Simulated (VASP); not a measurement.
A run of VASP 6.6.1 is set up as follows.

The input INCAR:

```
SYSTEM = ZnO
  PREC = Accurate
  ENCUT = 600
  EDIFF = 1E-6
  ISMEAR = -1
  SIGMA = 0.02
  LREAL = .FALSE.
  LASPH = .TRUE.
  NELM = 120
  ALGO = Normal
  ISIF = 2
  LWAVE = .FALSE.
  LCHARG = .FALSE.
  GGA = PE
  NBANDS = 26
  GGA_COMPAT = .FALSE.
```

KPOINTS

```
Automatic mesh
0
G
  11 11 6
  0 0 0
```

File POSCAR:

```
ZnO
1.0
    3.2494000000      0.0000000000      0.0000000000
   -1.6247000000      2.8140629471      0.0000000000
    0.0000000000      0.0000000000      5.3078760000
Zn O
2 2
Direct
    0.3333333333      0.6666666667      0.0031707981
    0.6666666667      0.3333333333      0.5031707981
    0.3333333333      0.6666666667      0.3789292019
    0.6666666667      0.3333333333      0.8789292019
```

Potentials or basis: VASP PAW PBE potentials, release 64 (Zn, O).

Command:

```bash
$ cat potpaw_PBE.64/Zn/POTCAR potpaw_PBE.64/O/POTCAR > POTCAR
$ mpirun -np 1 vasp_std > vasp.out
```

Question: Predict the largest force.

Answer: 0.008 eV/Å.

Question: What does it give for the band gap on the k mesh?

Answer: 0.74 eV.

Question: Estimate the pressure.

Answer: 2.9 GPa.

Stress tensor (GPa, compression positive):
```
3.29 0.00 0.00
0.00 3.29 0.00
0.00 0.00 2.10
```

Caveat: the cell differs from its parent crystal (z stretched by +2 %, then relaxed in part); semilocal functionals underestimate gaps, and a narrow one can read as zero.

The PBE single point behind this (4 atoms in its input) took 94 s of wall time on one MPI rank of AMD EPYC 7R43 (Zen 3). The host was shared with other jobs, which can slow a run.
